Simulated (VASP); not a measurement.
# GaN: single point with PBE

The system is GaN.

```xyz
32
Lattice="4.5485 4.5485 -4.5485 -4.5485 -4.5485 -4.5485 -4.5485 4.5485 4.5485" Properties=species:S:1:pos:R:3 pbc="T T T"
Ga   -2.2742    4.5485    2.2742
Ga   -4.5485    2.2742   -2.2742
Ga   -2.2742    4.5485   -2.2742
Ga    2.2742    4.5485   -2.2742
Ga   -4.5485   -4.5485   -4.5485
Ga   -2.2742   -2.2742   -4.5485
Ga    0.0000    0.0000   -4.5485
Ga    2.2742    2.2742   -4.5485
Ga   -4.5485    2.2742    2.2742
Ga    0.0000    4.5485    0.0000
Ga   -2.2742    2.2742   -4.5485
Ga   -4.5485   -2.2742   -2.2742
Ga   -2.2742    0.0000   -2.2742
Ga    0.0000    2.2742   -2.2742
Ga   -4.5485    0.0000    0.0000
Ga   -2.2742    2.2742    0.0000
N     1.1371    1.1371   -1.1371
N    -1.1371   -1.1371   -5.6856
N     1.1371    1.1371   -5.6856
N     1.1371    5.6856   -1.1371
N    -1.1371    1.1371    1.1371
N    -3.4114   -1.1371   -3.4114
N    -1.1371    1.1371   -3.4114
N     1.1371    3.4114   -3.4114
N    -1.1371   -1.1371   -1.1371
N    -1.1371    5.6856    1.1371
N    -3.4114    3.4114   -3.4114
N    -5.6856   -1.1371   -1.1371
N    -3.4114    1.1371   -1.1371
N    -1.1371    3.4114   -1.1371
N    -5.6856    1.1371    1.1371
N    -3.4114    3.4114    1.1371
```

```json
{"Program": "VASP 6.6.1", "Task": "single point", "Functional": "PBE", "Potentials or basis": "VASP PAW PBE potentials, release 64 (Ga_d, N)", "Cutoff": "520 eV", "k mesh": "3 × 3 × 3", "Occupations": "gaussian, width 0.01 eV", "Spin": "no spin polarisation"}
```

```yaml
Pressure: 0.1 GPa
Band_gap_on_the_k_mesh: 1.55 eV
```

Levels at points of the mesh, in eV from the valence-band top:
```
           k point  band 142  band 143  band 144  band 145  band 146  band 147
(0.00, 0.00, 0.00)      0.00      0.00      0.00      1.55      3.34      3.34
```

Run time: 13 min on 1 thread of Intel(R) Xeon(R) Platinum 8259CL CPU @ 2.50GHz (Skylake/Cascade Lake) (shared host), peak memory 0.57 GiB.
